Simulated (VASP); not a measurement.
# Tc: single point with LDA

Crystal: Tc.

```
Tc
1.0
     2.69463    0.00000    0.00000
     1.34732    2.33362    0.00000
     1.34732    0.77787    2.20016
Tc
1
Direct
  0.00000 0.00000 0.00000
```

This isn't the form of Tc at room conditions, which is hcp.

```json
{
  "Program": "VASP 6.6.1",
  "Task": "single point",
  "Functional": "LDA",
  "Potentials or basis": "VASP PAW LDA potentials, release 64 (Tc_pv)",
  "Cutoff": "500 eV",
  "k mesh": "11 × 11 × 11",
  "Occupations": "methfessel-paxton, width 0.05 eV",
  "Spin": "no spin polarisation",
  "Dipole correction": "no",
  "Further INCAR settings": "ALGO = Normal; EDIFF = 1e-06; NBANDS = 12"
}
```

```json
{
  "Pressure": "0.0 GPa",
  "Band gap on the k mesh": "zero (an odd number of electrons rules out a gap without spin polarisation)"
}
```

Levels at points of the mesh, in eV from the Fermi level:
```tsv
k point	band 3	band 4	band 5	band 6	band 7	band 8	band 9	band 10	band 11	band 12
(0.00, 0.00, 0.00)	-38.04	-7.60	-1.85	-1.85	-1.85	0.92	0.92	14.07	19.81	19.81
```

Run time: 6.7 s on 1 thread of Intel(R) Xeon(R) Processor (Emerald Rapids) (shared host), peak memory 0.12 GiB.
